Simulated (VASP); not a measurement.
Write the native input for VASP 6.6.1 that does the following.

```yaml
Task: single point
Functional: r2SCAN
Potentials_or_basis: VASP PAW PBE potentials, release 64 (Hf_pv, Si)
Cutoff: 520 eV
k_mesh: 6 × 6 × 6
Occupations: fermi-dirac, width 0.1 eV
Spin: no spin polarisation
Dipole_correction: no
Further_INCAR_settings: ALGO = Normal; EDIFF = 1e-06; NBANDS = 14
```

Crystal: HfSi.

```
Hf Si
1.0
     0.00054    2.67123    2.67140
     2.67168    0.00016    2.67178
     2.67195    2.67188   -0.00011
Hf Si
1 1
Direct
  0.00626 0.99702 0.00848
  0.50626 0.49702 0.50848
```

The input as run:

POSCAR

```
HfSi
1.0
    0.0005447104      2.6712275425      2.6713963338
    2.6716753054      0.0001600074      2.6717811312
    2.6719453068      2.6718828781     -0.0001099695
Hf Si
1 1
Direct
    1.0062610413      0.9970174943      1.0084811457
    0.5062609587      0.4970165057      0.5084828543
```

INCAR.step1

```
PREC = Accurate
ENCUT = 520
ISMEAR = -1
SIGMA = 0.1
LREAL = False
LASPH = True
NELM = 100
NBANDS = 14
GGA = PE
ALGO = Normal
EDIFF = 1E-4
LWAVE = True
LCHARG = False
```

INCAR.step2

```
PREC = Accurate
ENCUT = 520
EDIFF = 1E-6
ISMEAR = -1
SIGMA = 0.1
LREAL = False
LASPH = True
NELM = 100
ALGO = Normal
ISIF = 2
LWAVE = False
LCHARG = False
METAGGA = R2SCAN
LMIXTAU = True
NBANDS = 14
ISTART = 1
```

KPOINTS

```
regular mesh
0
Gamma
  6 6 6
```

Potentials or basis: VASP PAW PBE potentials, release 64 (Hf_pv, Si).

Launch:

```console
$ cat potpaw_PBE.64/Hf_pv/POTCAR potpaw_PBE.64/Si/POTCAR > POTCAR
$ cp INCAR.step1 INCAR
$ mpirun -np 1 vasp_std > vasp.out
$ cp INCAR.step2 INCAR
$ mpirun -np 1 vasp_std > vasp.out
```

Results of the run:

* Pressure: -0.2 GPa
* Band gap on the k mesh: zero (bands 7 and 8 overlap by 0.50 eV)

Caveat: the PAW data sets were made with another functional, which shifts forces and pressure a little; spin-orbit coupling is left out, which moves the levels of the heavy elements.

It took 2.2 min on 1 thread of AMD EPYC 9R45 (Zen 5) (shared host), peak memory 0.18 GiB.
